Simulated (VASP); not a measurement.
Runs of VASP 6.6.1 on CoO. The structure is that of space group Fm-3m (No. 225), or close to it. The cells are those of the table. 

| task | cell | k mesh | gap on the mesh (eV) | pressure (GPa) | relaxed volume (Å³/atom) |
| --- | --- | --- | --- | --- | --- |
| single point | a = 3.014 Å, angles 60.0°, 2 atoms | 8 × 8 × 8 | none | -20.3 | - |
| relaxation of cell and atoms | relaxed from a = 2.900 Å, angles 60.0°, 2 atoms | 18 × 18 × 18 | none | 0.0 | 8.62 |
| single point | a = 2.901 Å, angles 60.0°, 2 atoms | 18 × 18 × 18 | none | (a) | - |
| relaxation of cell and atoms | relaxed from a = 3.014 Å, angles 60.0°, 2 atoms | 8 × 8 × 8 | none | -0.1 | 8.62 |

Alike in all rows: level PBE; potentials or basis VASP PAW PBE potentials, release 64 (Co, O); no spin polarisation; cutoff (eV) 600; smearing gaussian 0.1 eV.

Fill in the values left out.

(a) -0.2.

Caveats: an odd number of electrons without spin polarisation forces a metal; a magnetic or distorted state may lie lower; the run has no spin polarisation; semilocal functionals often make such compounds metallic where correlation or magnetic order opens a gap, which also shifts bond lengths; the cell stands under tension (at least some runs).

A gap of «none» marks levels without a gap at the run's occupations.

Wall time of the runs with 2 atoms in the input: PBE single point (2 runs), 7.9 to 63 s each; PBE cell relaxation (2 runs), 17 s to 1.7 min each. They ran on one MPI rank of Intel Xeon 8481C. Launch command: `mpirun -np 1 vasp_std > vasp.out`. Each time covers all that its run computed. The hosts were shared, so the times are rough.
